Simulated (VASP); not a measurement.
Write the native input for VASP 6.6.1 that does the following.

```
Task                   : single point
Functional             : BLYP
Dispersion             : D4
Potentials or basis    : VASP PAW PBE potentials, release 64 (Zr_sv, As)
Cutoff                 : 500 eV
k mesh                 : 10 × 10 × 5
Occupations            : fermi-dirac, width 0.05 eV
Spin                   : no spin polarisation
Dipole correction      : no
Further INCAR settings : ALGO = Normal; EDIFF = 1e-06; NBANDS = 16
```

The structure of ZrAs lies in POSCAR:

```
ZrAs
1.0
    3.1184427805      0.0000000000      0.0000000000
   -1.5592213903      2.7006506682      0.0000000000
    0.0000000000      0.0000000000      5.4251738771
Zr As
1 1
Direct
    0.0000000000      0.0000000000      0.4373576230
    0.0000000000      0.0000000000      0.9373558770
```

The input as run:

INCAR

```
SYSTEM = ZrAs
PREC = Accurate
ENCUT = 500
EDIFF = 1E-6
ISMEAR = -1
SIGMA = 0.05
LREAL = .FALSE.
LASPH = .TRUE.
NELM = 120
ALGO = Normal
ISIF = 2
LWAVE = .FALSE.
LCHARG = .TRUE.
GGA = B5
ALDAX = 1.0
AGGAX = 1.0
AGGAC = 1.0
ALDAC = 0.0
IVDW = 13
VDW_S6 = 1.0
VDW_S8 = 2.34076671
VDW_A1 = 0.44488865
VDW_A2 = 4.0933009
LELF = .TRUE.
LVHAR = .TRUE.
NBANDS = 16
GGA_COMPAT = .FALSE.
```

KPOINTS

```
regular mesh
0
G
  10 10 5
  0 0 0
```

Potentials or basis: VASP PAW PBE potentials, release 64 (Zr_sv, As).

Command:

```sh
$ cat potpaw_PBE.64/Zr_sv/POTCAR potpaw_PBE.64/As/POTCAR > POTCAR
$ mpirun -np 1 vasp_std > vasp.out
```

Results of the run:

```json
{
 "Pressure": "0.2 GPa",
 "Band gap on the k mesh": "zero (an odd number of electrons rules out a gap without spin polarisation)",
 "Dispersion energy per atom": "-0.582 eV"
}
```

Caveat: the PAW data sets were made with another functional, which shifts forces and pressure a little; an odd number of electrons without spin polarisation forces a metal; a magnetic or distorted state may lie lower.

It took 43 s on 1 thread of Intel(R) Xeon(R) Processor (Emerald Rapids) (shared host), peak memory 0.17 GiB.
